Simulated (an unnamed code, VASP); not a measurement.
# MnO: VASP beside the unnamed code

The input POSCAR:

```
MnO
1.0
    0.0000000000      2.2675248097      2.2675248097
    2.2675248097      0.0000000000      2.2675248097
    2.2675248097      2.2675248097      0.0000000000
Mn O
1 1
Direct
    0.0000000000      0.0000000000      0.0000000000
    0.5000000000      0.5000000000      0.5000000000
```

The input INCAR.step1:

```
SYSTEM = MnO
PREC = Accurate
ENCUT = 520
EDIFF = 1E-5
ISMEAR = -1
SIGMA = 0.05
LREAL = .FALSE.
LASPH = .TRUE.
NELM = 150
ALGO = Normal
ISIF = 2
LWAVE = .TRUE.
LCHARG = .FALSE.
ISPIN = 2
MAGMOM = 4 0
LORBIT = 11
LMAXMIX = 4
NBANDS = 20
GGA = PE
```

INCAR.step2

```
SYSTEM = MnO
PREC = Accurate
ENCUT = 520
EDIFF = 1E-6
ISMEAR = -1
SIGMA = 0.05
LREAL = .FALSE.
LASPH = .TRUE.
NELM = 150
ALGO = Normal
ISIF = 2
LWAVE = .FALSE.
LCHARG = .FALSE.
ISPIN = 2
MAGMOM = 4 0
LORBIT = 11
LMAXMIX = 4
GGA = PE
LHFCALC = .TRUE.
AEXX = 1.0
ALDAC = 0.0
AGGAC = 0.0
PRECFOCK = Normal
NBANDS = 20
ISTART = 1
```

The input KPOINTS:

```
Automatic mesh
0
G
  5 5 5
  0 0 0
```

input.yaml

```yaml
crystal:
  lattice:
    - [0.0, 2.2675248097, 2.2675248097]
    - [2.2675248097, 0.0, 2.2675248097]
    - [2.2675248097, 2.2675248097, 0.0]
  atoms:
    - { symbol: Mn, position: [0.0, 0.0, 0.0], spin: 4.0 }
    - { symbol: O, position: [0.5, 0.5, 0.5] }
hamiltonian:
  xc: hf
  pseudopotentials: { kind: paw }
magnetization:
  spin_polarized: true
kpoints:
  mp_grid: { grid: [5, 5, 5] }
scf:
  occupations: { method: fermi_dirac, width: 0.05 }
output:
  forces: true
  stress: true
  eigenvalues: true
  write_density: true
  write_potential: true
  elf: true
  volumetric_format: npy
```

Alike in both runs: task single point; functional HF; k mesh 5 × 5 × 5; occupations fermi-dirac, width 0.05 eV; collinear spin.

|  | VASP | unnamed code |
| --- | --- | --- |
| version | VASP 6.6.1 | unnamed code |
| potentials or method | VASP PAW PBE potentials, release 64 (Mn_pv, O) | unnamed-code PAW |
| plane-wave cutoff (eV) | 520 | 420 |
| valence electrons in the cell | 19 | 21 |

VASP gave:

| Quantity | Value |
| --- | --- |
| gap on the k mesh at the Fermi level (eV) | 10.93 |
| least direct gap on the mesh (eV) | 12.11 |
| pressure (GPa) | -1.3 |
| net moment per atom (μB) | 2.50 |
| size of the moment on the site where the two differ most (μB) | 4.73 |

Task: Estimate the unnamed code's values.

Result: gap on the k mesh at the Fermi level (eV): 10.94; least direct gap on the mesh (eV): 12.08; pressure (GPa): -2.0; net moment per atom (μB): 2.50; size of the moment on the site where the two differ most (μB): 4.52.

VASP's potentials were made for PBE, not for HF. Site moments also hang on the region over which each program counts them. VASP's potentials hold 19 valence electrons a cell and the unnamed code's 21, so a difference there can come from the potentials and not from the codes.

The k mesh is coarse, so the values compare programs but aren't converged. Noted on the unnamed code's run: the magnetic or orbital state may not be the lowest; Pulay correction over one GPa; odd divisions of the mesh miss points on the zone boundary, where band edges often lie, so the gap on the mesh can be too wide.

How long it took:

|  | VASP | unnamed code |
| --- | --- | --- |
| wall time | not given | 21 s |
| run on | 1 core | 2 threads |
| processor | Intel Xeon 6975P-C (Granite Rapids) | Arm Neoverse V1 |
| launch command | `mpirun -np 1 vasp_std > vasp.out` | `dft run input.yaml --threads 2 --pin off --max-ram 5632MiB --backend cpu --events-out ev --progress --plain --runs-dir out` |

Each time is that of a single run on a host shared with other jobs, which can slow it. A time includes anything else that the run computed. The unnamed code was a development build. These times show the scale of the cost.
